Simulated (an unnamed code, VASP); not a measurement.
# Ir: VASP beside the unnamed code

Contents of INCAR:

```
SYSTEM = Ir
PREC = Accurate
ENCUT = 520
EDIFF = 1E-6
ISMEAR = 0
SIGMA = 0.3
LREAL = .FALSE.
LASPH = .TRUE.
NELM = 100
ALGO = Normal
ISIF = 2
LWAVE = .FALSE.
LCHARG = .FALSE.
NBANDS = 10
```

Contents of KPOINTS:

```
regular mesh
0
G
  14 14 14
  0 0 0
```

POSCAR

```
Ir
1.0
    0.0000000000      1.9060927672      1.9060927672
    1.9060927672      0.0000000000      1.9060927672
    1.9060927672      1.9060927672      0.0000000000
Ir
1
Direct
    0.0000000000      0.0000000000      0.0000000000
```

Input for the unnamed code:

```yaml
crystal:
  lattice:
    - [0.0, 1.9060927672, 1.9060927672]
    - [1.9060927672, 0.0, 1.9060927672]
    - [1.9060927672, 1.9060927672, 0.0]
  atoms:
    - { symbol: Ir, position: [0.0, 0.0, 0.0] }
hamiltonian:
  xc: lda
  pseudopotentials:
    kind: paw
    paw:
      Ir: "pseudopotentials/Ir.paw"
basis:
  ecutwfc: 420
  fft_grid_basis: typed
kpoints:
  mp_grid: { grid: [14, 14, 14], shift: [0, 0, 0] }
magnetization:
  spin_polarized: false
scf:
  occupations: { method: gaussian, width: 0.3 }
  lower_state_search: "off"
output:
  stress: true
```

Alike in both runs: task single point; functional LDA; k mesh 14 × 14 × 14; occupations gaussian, width 0.3 eV; no spin polarisation.

|  | VASP | unnamed code |
| --- | --- | --- |
| version | VASP 6.6.1 | unnamed code |
| potentials or method | VASP PAW LDA potentials, release 64 (Ir), cutoff 520 eV | plane waves (420 eV) with PAW, scalar-relativistic |
| valence electrons in the cell | 9 | 17 |

The unnamed code gave:

```
pressure (GPa) : 0.1
```

Q: What did VASP give for the same quantities?

A: Pressure (GPa): 2.7.

LDA's correlation is that of Perdew and Zunger in VASP and of Perdew and Wang (1992) in the unnamed code. VASP's potentials hold 9 valence electrons a cell and the unnamed code's 17, so a difference there can come from the potentials and not from the codes.

Spin-orbit coupling is off throughout.

Time and hardware:

- unnamed code: 0.62 s of wall time on 2 threads of an Arm Neoverse V2, started by `dft run input.yaml --threads 2 --pin off --max-ram 5120MiB --backend cpu --events-out ev --progress --plain --runs-dir out`.

Each time is that of a single run on a shared host, so it is rough. A time includes anything else that the run computed. The unnamed code was a development build.
